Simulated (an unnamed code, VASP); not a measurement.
# Ge2Sb2Te5: VASP beside the unnamed code

```xyz
9
Lattice="-4.2638 0.0000 0.0000 -2.1319 -3.6926 0.0000 0.0000 0.0000 19.0657" Properties=species:S:1:pos:R:3 pbc="T T T"
Ge    0.0000    0.0000   15.0322
Ge   -6.3957   -3.6926    3.0336
Sb   -2.1319   -1.2309   11.0609
Sb   -4.2638   -2.4617    7.0048
Te   -6.3957   -3.6926    9.0329
Te   -2.1319   -1.2309    5.2584
Te   -4.2638   -2.4617   12.8073
Te   -2.1319   -1.2309   16.4471
Te   -4.2638   -2.4617    1.6186
```

Alike in both runs: task single point; functional PBE; k mesh 11 × 11 × 3; occupations gaussian, width 0.15 eV; no spin polarisation.

```csv
,VASP,unnamed code
version,VASP 6.6.1,unnamed code
potentials or method,"VASP PAW PBE potentials, release 64 (Ge_d, Sb, Te)","scalar-relativistic, plane waves, PAW"
plane-wave cutoff (eV),520,420
valence electrons in the cell,68,138
```

|  | VASP | unnamed code | unnamed code less VASP |
| --- | --- | --- | --- |
| gap on the k mesh at the Fermi level (eV) | none | none | - |
| pressure (GPa) | -0.1 | -0.1 | -0.01 |
| traceless stress, the component that is largest in VASP (GPa) | 0.16 | 0.16 | -0.001 |
| rms of the force components (eV/Å) | 0.008 | 0.007 | -0.0009 |

Atom by atom the forces differ by 0.008 eV/Å (rms over components). A gap of «none» marks a metal or a gap that the smearing closes. VASP's potentials hold 68 valence electrons a cell and the unnamed code's 138, so a difference there can come from the potentials and not from the codes.

Neither program's run includes spin-orbit coupling.

Cost of the runs:

- unnamed code: 26 s of wall time on 2 threads of an Arm Neoverse V2, started by `dft run input.yaml --threads 2 --pin off --max-ram 5120MiB --backend cpu --events-out ev --progress --plain --runs-dir out`.

Each time is that of a single run on a shared host, so it is rough. A run may also have computed things that aren't shown. The unnamed code was a development build.
